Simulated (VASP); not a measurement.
# MoW3: relaxation of cell and atoms with PBE

MoW3:

```
Mo W
1.0
     4.03341    0.00000    0.00000
     0.00000    4.03341    0.00000
     0.00000    0.00000    4.03341
Mo W
1 3
Direct
  0.00000 0.00000 0.00000
  0.00000 0.50000 0.50000
  0.50000 0.00000 0.50000
  0.50000 0.50000 0.00000
```

| Property | Result |
| --- | --- |
| Program | VASP 6.6.1 |
| Task | relaxation of cell and atoms |
| Functional | PBE |
| Potentials or basis | VASP PAW PBE potentials, release 64 (Mo_sv, W_sv) |
| Cutoff | 600 eV |
| k mesh | 12 × 12 × 12 |
| Occupations | gaussian, width 0.1 eV |
| Spin | no spin polarisation |
| Dipole correction | no |
| Further INCAR settings | ALGO = Fast; EDIFF = 1e-06; IBRION = 2; EDIFFG = -0.01; NSW = 100; ISIF = 3 |

```
Relaxed volume                        : 16.37 Å³/atom
Relaxed cell                          : a = 4.031 Å, b = 4.031 Å, c = 4.031 Å, α = 90.00°, β = 90.00°, γ = 90.00°
Space group after relaxing (to 0.1 Å) : Pm-3m (No. 221)
Energy gained by relaxing             : 0.0 meV/atom
Ionic steps                           : 3
Pressure after relaxing               : 0.0 GPa
Band gap on the k mesh                : zero (bands 28 and 29 overlap by 2.83 eV)
```

The path:
```csv
step,energy change (eV),largest force (eV/Å),pressure (GPa),volume (Å³)
1,0.0000,0.0000,-0.51,65.62
2,0.0016,0.0000,1.56,65.12
3,-0.0002,0.0000,0.02,65.50
```

Final structure:
```
Mo W
1.0
     4.03095    0.00000    0.00000
     0.00000    4.03095    0.00000
     0.00000    0.00000    4.03095
Mo W
1 3
Direct
  0.00000 0.00000 0.00000
  0.00000 0.50000 0.50000
  0.50000 0.00000 0.50000
  0.50000 0.50000 0.00000
```

Levels at points of the mesh, in eV from the Fermi level:
```
           k point  band 24  band 25  band 26  band 27  band 28  band 29  band 30  band 31  band 32  band 33
(0.00, 0.00, 0.00)    -0.58    -0.58    -0.58     2.38     2.38     3.28     3.28     3.28     4.61     4.62
(0.50, 0.00, 0.00)    -1.98    -1.89    -1.89    -0.10    -0.03     1.31     1.34     1.36     1.36     1.65
(0.50, 0.50, 0.00)    -1.90    -1.82    -1.80    -1.75    -1.75     0.53     0.91     0.92     0.92     1.96
(0.50, 0.50, 0.50)    -0.80    -0.80    -0.74    -0.74    -0.74     0.68     0.92     0.92     0.92     4.56
```

Wall time 3.4 min on 1 thread of AMD EPYC 9R45 96-Core Processor (Zen 5), on a shared host, peak memory 0.3 GiB.

Caveat: spin-orbit coupling is left out, which moves the levels of the heavy elements.
